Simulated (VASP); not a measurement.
Here is a VASP 6.6.1 calculation.

File INCAR:

```
ALGO = Normal
EDIFF = 1E-6
ENCUT = 520
GGA = PE
ISIF = 2
ISMEAR = 0
LASPH = True
LCHARG = False
LREAL = False
LWAVE = False
NBANDS = 24
NELM = 60
PREC = Accurate
SIGMA = 0.15
```

KPOINTS

```
k-points
0
Gamma
  15 15 8
```

File POSCAR:

```
TaN
1.0
    2.9155509360      0.0000000000      0.0000000000
   -1.4577754680      2.5249411766      0.0000000000
    0.0000000000      0.0000000000      7.0180284658
Ta N
2 2
Direct
    0.3333333333      0.6666666667      0.0304880884
    0.6666666667      0.3333333333      0.5304880884
    0.3333333333      0.6666666667      0.3545119116
    0.6666666667      0.3333333333      0.8545119116
```

Potentials or basis: VASP PAW PBE potentials, release 64 (Ta_pv, N).

Command:

```console
$ cat potpaw_PBE.64/Ta_pv/POTCAR potpaw_PBE.64/N/POTCAR > POTCAR
$ mpirun -np 1 vasp_std > vasp.out
```

Estimate the pressure.

3.1 GPa.

What does it give for the band gap on the k mesh?

0.11 eV (least direct gap 0.53 eV).

Estimate the largest force.

1.844 eV/Å.

Stress tensor (GPa, compression positive):
```
 25.73   0.00   0.00
  0.00  25.73   0.00
  0.00   0.00 -42.22
```

Caveat: the cell differs from its parent crystal (strain +e along x and -e along y +0.0000, strain +e along z and -e/2 along x and y +0.1500); the stress differs along the axes, from -42 to 26 GPa; spin-orbit coupling is left out, which moves the levels of the heavy elements; forces of over 1 eV/Å act on the atoms, so gaps and moduli don't describe the material at rest. A k mesh can miss the band edges.

Cost: the PBE single point behind this (4 atoms in its input) needed 58 s of wall time on one MPI rank of Intel Xeon 6975P-C (Granite Rapids). The host was shared with other jobs.
